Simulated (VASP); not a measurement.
Write the native input for VASP 6.6.1 that does the following.

```yaml
Task: single point
Functional: PBE
Potentials_or_basis: VASP PAW PBE potentials, release 64 (Hg, Te)
Cutoff: 520 eV
k_mesh: 6 × 6 × 4
Occupations: gaussian, width 0.02 eV
Spin: no spin polarisation
Dipole_correction: no
Further_INCAR_settings: ALGO = Normal; EDIFF = 1e-06; NBANDS = 36
```

The structure of HgTe lies in POSCAR:

```
HgTe
1.0
    4.6424429264      0.0059962511     -0.0007900577
   -2.3160285574      3.9718876761     -0.0128835687
   -0.0017688822     -0.0343290411     10.3483959056
Hg Te
3 3
Direct
    0.2920638526      0.2804832855     -0.0052256170
   -0.0067127915      0.6882725867      0.6532619996
    0.7269363640     -0.0221242107      0.3383654017
    0.4869528383      0.4755015998      0.4779970441
   -0.0017552248      0.5183156589      0.1756623985
    0.4991542618     -0.0173562254      0.8372897504
```

This cell differs from its parent crystal: atoms moved at random and the cell strained at random.

These files were run (other wordings do the same):

INCAR

```
  PREC = Accurate
  ENCUT = 520
  EDIFF = 1E-6
  ISMEAR = 0
  SIGMA = 0.02
  LREAL = False
  LASPH = True
  NELM = 60
  ALGO = Normal
  ISIF = 2
  LWAVE = False
  LCHARG = False
  GGA = PE
  NBANDS = 36
```

KPOINTS

```
regular mesh
0
Gamma
  6 6 4
```

Potentials or basis: VASP PAW PBE potentials, release 64 (Hg, Te).

Launch:

```sh
$ cat potpaw_PBE.64/Hg/POTCAR potpaw_PBE.64/Te/POTCAR > POTCAR
$ mpirun -np 1 vasp_std > vasp.out
```

Results of the run:

```
Pressure               : 3.4 GPa
Largest force          : 2.708 eV/Å
Band gap on the k mesh : 0.38 eV (least direct gap 0.98 eV)
```

Caveat: the cell differs from its parent crystal (atoms moved at random and the cell strained at random); the cell stands under pressure; spin-orbit coupling is left out, which moves the levels of the heavy elements; forces of over 1 eV/Å act on the atoms, so gaps and moduli don't describe the material at rest.

Wall time 6 min on 1 thread of Intel(R) Xeon(R) Platinum 8259CL CPU @ 2.50GHz (Skylake/Cascade Lake), with other jobs on the host, peak memory 0.59 GiB.
